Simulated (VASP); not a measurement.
A run of VASP 6.6.1 is set up as follows.

Contents of INCAR:

```
SYSTEM = KMgF3
ALGO     = Normal         ! electronic algorithm
EDIFF    = 1E-6           ! SCF threshold, eV
ENCUT    = 520            ! plane-wave cutoff, eV
GGA      = PE             ! functional
ISIF     = 2              ! what is computed and relaxed
ISMEAR   = 0              ! smearing method
LASPH    = .True.         ! aspherical terms in the spheres
LCHARG   = .False.        ! write CHGCAR
LREAL    = .False.        ! projectors in reciprocal space
LWAVE    = .False.        ! write WAVECAR
NBANDS   = 24             ! bands
NELM     = 80             ! most SCF steps
PREC     = Accurate       ! precision mode
SIGMA    = 0.1            ! smearing width, eV
```

File KPOINTS:

```
k-points
0
Gamma
  4 6 4
  0 0 0
```

Contents of POSCAR:

```
KMgF3
1.0
    5.1332230539     -0.1953192361      0.3182782242
    1.0415625148      2.8685452481     -0.2319844198
   -2.0702824918     -0.3700273127      5.6126035594
K Mg F
1 1 3
Direct
    0.2600772587      0.7800287085     -0.0077760047
    0.6909884221      0.8546903111      0.5672822099
    0.6305942602      0.0369958080      0.8765502544
    0.9671901588      0.2449883409      0.6260460461
    0.4710837612      0.3765437727      0.3858328285
```

Potentials or basis: VASP PAW PBE potentials, release 64 (K_sv, Mg, F).

The run is started by

```console
$ cat potpaw_PBE.64/K_sv/POTCAR potpaw_PBE.64/Mg/POTCAR potpaw_PBE.64/F/POTCAR > POTCAR
$ mpirun -np 1 vasp_std > vasp.out
```

(1) What does it give for the pressure?

(2) What does it give for the largest force?

## Answers

(1) -0.2 GPa.

(2) 0.032 eV/Å.

Time and hardware: the PBE single point behind this (5 atoms in its input) took 1.9 min of wall time on one MPI rank of Intel Xeon Platinum 8259CL (Skylake/Cascade Lake). The host was shared with other jobs, which can slow a run.
